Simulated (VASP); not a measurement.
W, 3 atoms in the cell. The cell holds a slab with vacuum, 3 atoms: a = 2.809 Å, b = 2.809 Å, c = 19.357 Å, α = 90.00°, β = 90.00°, γ = 90.00°. 

```yaml
Program: VASP 6.6.1
Task: single point
Functional: LDA
Potentials_or_basis: VASP PAW LDA potentials, release 64 (W_sv)
Cutoff: 400 eV
k_mesh: 9 × 9 × 1
Occupations: gaussian, width 0.1 eV
Spin: no spin polarisation
Dipole_correction: yes
Further_INCAR_settings: ALGO = Normal; EDIFF = 1e-06; NBANDS = 28; NELMDL = -8
```

Potentials or basis: VASP PAW LDA potentials, release 64 (W_sv).

Launch:

```console
$ cat potpaw_LDA.64/W_sv/POTCAR > POTCAR
$ mpirun -np 1 vasp_std > vasp.out
```

Hardware: 1 thread of Intel Xeon 8481C, on a shared host.

Problem. How long does it take, and how much memory?

Solution. Wall time 60 s on 1 thread of Intel Xeon 8481C, on a shared host, peak memory 0.18 GiB. Counts: scf iterations 27, k points 15.
